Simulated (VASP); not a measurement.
# Ba (Pm-3m) in VASP: single point with LDA

Aim: the single point of Ba with LDA.

Program: VASP 6.6.1. These are calculated values, not measurements. Logs are shortened: lines on timing, memory, paths and dates and some standing lists are left out, and cuts for length are marked.

## 1. The cell of the first run

It takes space group Pm-3m (No. 221, cubic). The conventional cell has a = 4.212 Å, b = 4.212 Å, c = 4.212 Å, α = 90.00°, β = 90.00°, γ = 90.00°. Ba (site symmetry m-3m) has 6 Ba at 4.21 Å within 5.5 Å.

This isn't the form of Ba at room conditions, which is bcc.

## 2. Single point, LDA

Contents of INCAR:

```
SYSTEM = Ba
PREC = Accurate
ENCUT = 500
EDIFF = 1E-6
ISMEAR = -1
SIGMA = 0.15
LREAL = .False.
LASPH = .True.
NELM = 120
ALGO = Normal
ISIF = 2
LWAVE = .False.
LCHARG = .False.
GGA = CA
NBANDS = 11
GGA_COMPAT = .False.
```

Contents of KPOINTS:

```
regular mesh
0
Gamma
  6 6 6
  0 0 0
```

Contents of POSCAR:

```
Ba
1.0
    4.2116800000      0.0000000000      0.0000000000
    0.0000000000      4.2116800000      0.0000000000
    0.0000000000      0.0000000000      4.2116800000
Ba
1
Direct
    0.0000000000      0.0000000000      0.0000000000
```

Potentials or basis: VASP PAW LDA potentials, release 64 (Ba_sv).

Command:

```sh
$ cat potpaw_LDA.64/Ba_sv/POTCAR > POTCAR
$ mpirun -np 1 vasp_std > vasp.out
```

OUTCAR:

```text
SYSTEM = Ba
   PREC = Accurate
   ENCUT = 500
   EDIFF = 1E-6
   ISMEAR = -1
   LREAL = .False.
   LASPH = .True.
   NELM = 120
   ISIF = 2
   GGA = CA

 ion  position               nearest neighbor table
   1  0.000  0.000  0.000-

  LATTYP: Found a simple cubic cell.
 ALAT       =     4.2116800000

  Lattice vectors:

 A1 = (   4.2116800000,   0.0000000000,   0.0000000000)
 A2 = (   0.0000000000,   4.2116800000,   0.0000000000)
 A3 = (   0.0000000000,   0.0000000000,   4.2116800000)

Analysis of symmetry for initial positions (statically):
=====================================================================
 Subroutine PRICEL returns:
 Original cell was already a primitive cell.

 Routine SETGRP: Setting up the symmetry group for a
 simple cubic supercell.

 Subroutine GETGRP returns: Found 48 space group operations
 (whereof 48 operations were pure point group operations)
 out of a pool of 48 trial point group operations.

The static configuration has the point symmetry O_h .

Analysis of symmetry for dynamics (positions and initial velocities):
=====================================================================
 Subroutine PRICEL returns:
 Original cell was already a primitive cell.

 Routine SETGRP: Setting up the symmetry group for a
 simple cubic supercell.

 Subroutine GETGRP returns: Found 48 space group operations
 (whereof 48 operations were pure point group operations)
 out of a pool of 48 trial point group operations.

The dynamic configuration has the point symmetry O_h .

 Subroutine INISYM returns: Found 48 space group operations
 (whereof 48 operations are pure point group operations),
 and found     1 'primitive' translations

----------------------------------------------------------------------------------------

                                     Primitive cell

  volume of cell :      74.7078

  direct lattice vectors                    reciprocal lattice vectors
     4.211680000  0.000000000  0.000000000     0.237434943  0.000000000  0.000000000
     0.000000000  4.211680000  0.000000000     0.000000000  0.237434943  0.000000000
     0.000000000  0.000000000  4.211680000     0.000000000  0.000000000  0.237434943

  length of vectors
     4.211680000  4.211680000  4.211680000     0.237434943  0.237434943  0.237434943

  position of ions in fractional coordinates (direct lattice)
     0.000000000  0.000000000  0.000000000

  ion indices of the primitive-cell ions
   primitive index   ion index
                 1           1

----------------------------------------------------------------------------------------

 KPOINTS: regular mesh

Automatic generation of k-mesh.
 Grid dimensions read from file:
 generate k-points for:    6    6    6

 Generating k-lattice:

  Cartesian coordinates                     Fractional coordinates (reciprocal lattice)
     0.039572490  0.000000000  0.000000000     0.166666667  0.000000000  0.000000000
     0.000000000  0.039572490  0.000000000     0.000000000  0.166666667  0.000000000
     0.000000000  0.000000000  0.039572490     0.000000000  0.000000000  0.166666667

  Length of vectors
     0.039572490  0.039572490  0.039572490

  Shift w.r.t. Gamma in fractional coordinates (k-lattice)
     0.000000000  0.000000000  0.000000000

 Subroutine IBZKPT returns following result:
 ===========================================

 Found     20 irreducible k-points:

 Following reciprocal coordinates:
            Coordinates               Weight
  0.000000  0.000000  0.000000      1.000000
  0.166667  0.000000  0.000000      6.000000
  0.333333  0.000000  0.000000      6.000000
  0.500000  0.000000  0.000000      3.000000
  0.166667  0.166667  0.000000     12.000000
  0.333333  0.166667  0.000000     24.000000
[... 12 lines left out ...]
  0.500000  0.500000  0.333333      6.000000
  0.500000  0.500000  0.500000      1.000000
   k-points           NKPTS =     20   k-points in BZ     NKDIM =     20   number of bands    NBANDS=     11
   number of dos      NEDOS =    301   number of ions     NIONS =      1
   total plane-waves  NPLWV =  32768
   dimension x,y,z NGX =    32 NGY =   32 NGZ =   32
   dimension x,y,z NGXF=    64 NGYF=   64 NGZF=   64
   ions per type =               1
   NGX,Y,Z   is equivalent  to a cutoff of  12.63, 12.63, 12.63 a.u.
   NGXF,Y,Z  is equivalent  to a cutoff of  25.26, 25.26, 25.26 a.u.
 SYSTEM =  Ba
   PREC   = accura    normal or accurate (medium, high low for compatibility)
   ISTART =      0    job   : 0-new  1-cont  2-samecut
   ICHARG =      2    charge: 1-file 2-atom 10-const
   ISPIN  =      1    spin polarized calculation?
   LNONCOLLINEAR =      F non collinear calculations
   LSORBIT =      F    spin-orbit coupling
   LASPH  =      T    aspherical Exc in radial PAW
   ENCUT  =  500.0 eV  36.75 Ry    6.06 a.u.   7.68  7.68  7.68*2*pi/ulx,y,z
   NELM   =    120;   NELMIN=  2; NELMDL= -5     # of ELM steps
   EDIFF  = 0.1E-05   stopping-criterion for ELM
   LREAL  =      F    real-space projection
   EDIFFG = 0.1E-04   stopping-criterion for IOM
   NSW    =      0    number of steps for IOM
   IBRION =     -1    ionic relax: 0-MD 1-quasi-New 2-CG
   NFREE  =      0    steps in history (QN), initial steepest desc. (CG)
   ISIF   =      2    stress and relaxation
   ISYM   =      2    0-nonsym 1-usesym 2-fastsym
   POTIM  = 0.5000    time-step for ionic-motion
   TEBEG  =    0.0;   TEEND  =   0.0 temperature during run
   PSTRESS=    0.0 pullay stress
   NELECT =      10.0000    total number of electrons
   NUPDOWN=      -1.0000    fix difference up-down
   EMIN   =  10.00;   EMAX   =-10.00  energy-range for DOS
   EFERMI =   0.00;   METHOD = LEGACY
   ISMEAR =    -1;   SIGMA  =   0.15  broadening in eV -4-tet -1-fermi 0-gaus
   EFERMI_NEDOS =   21; number of points for ismear=-14 and -15
   IALGO  =     38    algorithm
   IMIX   =      4    mixing-type and parameters
     AMIX     =   0.40;   BMIX     =  1.00
     AMIX_MAG =   1.60;   BMIX_MAG =  1.00
  volume/ion in A,a.u.               =      74.71       504.15
  Fermi-wavevector in a.u.,A,eV,Ry     =   0.837438  1.582529  9.541804  0.701303
  Thomas-Fermi vector in A             =   1.951328
   LORBIT       =      0    0 simple, 1 ext, 2 COOP (PROOUT), +10 PAW based schemes
   GGA     = CA    functional components
   LHFCALC =     F    Hartree Fock is set to
   AEXX    =    0.0000 exact exchange contribution
   IVDW    =     0    specifies the selected vdW correction
   LEPSILON=     F    determine dielectric tensor
   LRPA    =     F    only Hartree local field effects (RPA)
 non-spin polarized calculation
  energy-cutoff  :      500.00
  volume of cell :       74.71
 maximum number of plane-waves:      1924
 NGX is ok and might be reduce to    32
   NGX = 15   NGY = 15   NGZ = 15

 number of electron      10.0000000 magnetization

 number of electron       9.9999999 magnetization

 Free energy of the ion-electron system (eV)
  ---------------------------------------------------
  ext. energy  EPLUGINS =         0.00000000
  ---------------------------------------------------
  free energy    TOTEN  =        -1.85494865 eV

  energy without entropy =       -1.70699332  energy(sigma->0) =       -1.78097099

 E-fermi :   0.8380     XC(G=0):  -7.0496

 val. band max:        0.7815126144   @ k =   0.5000   0.3333   0.3333
 cond. band min:       0.9217268802   @ k =   0.0000   0.0000   0.0000
 fundamental gap:      0.1402142657
 Fermi energy:         0.8379607574

 k-point     1 :       0.0000    0.0000    0.0000
  band No.  band energies     occupation
      1     -28.4035      2.00000
      2     -13.3811      2.00000
      3     -13.3811      2.00000
      4     -13.3811      2.00000
      5      -1.6714      2.00000
      6       0.9217      0.72782
      7       0.9217      0.72782
      8       4.8766      0.00000
      9       4.8766      0.00000
     10       4.8766      0.00000
     11       7.4207      0.00000

 k-point     2 :       0.1667    0.0000    0.0000
  band No.  band energies     occupation
      1     -28.3966      2.00000
      2     -13.4903      2.00000
      3     -13.3718      2.00000
      4     -13.3718      2.00000
      5      -1.3456      2.00000
      6       1.0220      0.45347
      7       1.2062      0.15814
      8       4.2339      0.00000
      9       4.2339      0.00000
     10       4.9236      0.00000
     11       6.2919      0.00000

 k-point     3 :       0.3333    0.0000    0.0000
  band No.  band energies     occupation
      1     -28.3826      2.00000
      2     -13.6984      2.00000
      3     -13.3532      2.00000
      4     -13.3532      2.00000
      5      -0.5933      1.99986
      6       1.2462      0.12346
      7       1.5690      0.01517
      8       3.4246      0.00000
      9       3.4246      0.00000
     10       5.0215      0.00000
     11       5.6489      0.00000

 k-point     4 :       0.5000    0.0000    0.0000
  band No.  band energies     occupation
      1     -28.3756      2.00000
      2     -13.7978      2.00000
      3     -13.3438      2.00000
      4     -13.3438      2.00000
      5      -0.0489      1.99460
      6       1.3735      0.05475
      7       1.3772      0.05345
      8       3.1176      0.00000
      9       3.1176      0.00000
     10       5.0727      0.00000
     11       6.3274      0.00000

 k-point     5 :       0.1667    0.1667    0.0000
  band No.  band energies     occupation
      1     -28.3897      2.00000
      2     -13.4843      2.00000
      3     -13.4753      2.00000
      4     -13.3627      2.00000
      5      -1.0228      1.99999
      6       1.1987      0.16558
      7       1.4255      0.03903
      8       3.5041      0.00000
      9       4.1831      0.00000
     10       4.4471      0.00000
     11       6.9878      0.00000
[... 155 lines left out ...]
 k-point    17 :       0.3333    0.3333    0.3333
  band No.  band energies     occupation
      1     -28.3418      2.00000
      2     -13.6311      2.00000
      3     -13.6200      2.00000
      4     -13.6200      2.00000
      5       0.7195      1.37545
      6       1.6110      0.01149
      7       1.6110      0.01149
      8       3.5634      0.00000
      9       3.5851      0.00000
     10       3.5851      0.00000
     11       6.4795      0.00000

 k-point    18 :       0.5000    0.3333    0.3333
  band No.  band energies     occupation
      1     -28.3350      2.00000
      2     -13.7174      2.00000
      3     -13.6150      2.00000
      4     -13.6079      2.00000
      5       0.7815      1.18597
      6       1.3271      0.07386
      7       1.5040      0.02332
      8       3.6270      0.00000
      9       3.6645      0.00000
     10       5.4240      0.00000
     11       5.9779      0.00000

 k-point    19 :       0.5000    0.5000    0.3333
  band No.  band energies     occupation
      1     -28.3283      2.00000
      2     -13.7042      2.00000
      3     -13.7042      2.00000
      4     -13.5994      2.00000
      5       0.7103      1.40172
      6       1.2789      0.10047
      7       1.2789      0.10047
      8       3.6970      0.00000
      9       5.3677      0.00000
     10       5.7134      0.00000
     11       5.7134      0.00000

 k-point    20 :       0.5000    0.5000    0.5000
  band No.  band energies     occupation
      1     -28.3215      2.00000
      2     -13.6913      2.00000
      3     -13.6913      2.00000
      4     -13.6913      2.00000
      5       0.9534      0.63314
      6       0.9534      0.63314
      7       0.9534      0.63314
      8       4.7120      0.00000
      9       6.0364      0.00000
     10       6.0368      0.00000
     11       6.0675      0.00000

------------------------ aborting loop because EDIFF is reached ----------------------------------------

  FORCE on cell =-STRESS in cart. coord.  units (eV):
  Direction    XX          YY          ZZ          XY          YZ          ZX
  --------------------------------------------------------------------------------------
  -------------------------------------------------------------------------------------
  Total       -0.7480318     -0.7480318     -0.7480318      0.0000000      0.0000000     -0.0000000
  in kB      -16.0422221    -16.0422221    -16.0422221      0.0000000      0.0000000     -0.0000000
  external PRESSURE =     -16.0422221 kB  Pullay stress =       0.0000000 kB

 VOLUME and BASIS-vectors are now :
 -----------------------------------------------------------------------------
  energy-cutoff  :      500.00
  volume of cell :       74.71
      direct lattice vectors                 reciprocal lattice vectors
     4.211680000  0.000000000  0.000000000     0.237434943  0.000000000  0.000000000
     0.000000000  4.211680000  0.000000000     0.000000000  0.237434943  0.000000000
     0.000000000  0.000000000  4.211680000     0.000000000  0.000000000  0.237434943

 POSITION                                       TOTAL-FORCE (eV/Angst)
 -----------------------------------------------------------------------------------
      0.00000      0.00000      0.00000         0.000000      0.000000      0.000000
 -----------------------------------------------------------------------------------
    total drift:                                0.000000     -0.000000      0.000000

  FREE ENERGIE OF THE ION-ELECTRON SYSTEM (eV)
  ---------------------------------------------------
  free  energy   TOTEN  =        -1.8549486503 eV

  energy  without entropy=       -1.7069933246  energy(sigma->0) =       -1.78097099
```

Wall time 7.3 s (1 thread of Intel Xeon Platinum 8488C (Sapphire Rapids), shared host); peak memory 0.15 GiB.

What came out:

* Free energy: -1.8549 eV
* Pressure: -1.6 GPa
* Band gap on the k mesh: zero (bands 5 and 6 overlap by 0.03 eV)

Levels at points of the mesh, in eV from the Fermi level:
```
           k point  band 3  band 4  band 5  band 6  band 7  band 8
(0.00, 0.00, 0.00)  -14.22  -14.22   -2.51    0.08    0.08    4.04
(0.50, 0.00, 0.00)  -14.18  -14.18   -0.89    0.54    0.54    2.28
(0.50, 0.50, 0.00)  -14.58  -14.15   -0.65    0.40    2.65    2.65
(0.50, 0.50, 0.50)  -14.53  -14.53    0.12    0.12    0.12    3.87
```

Caveat: spin-orbit coupling is left out, which moves the levels of the heavy elements.
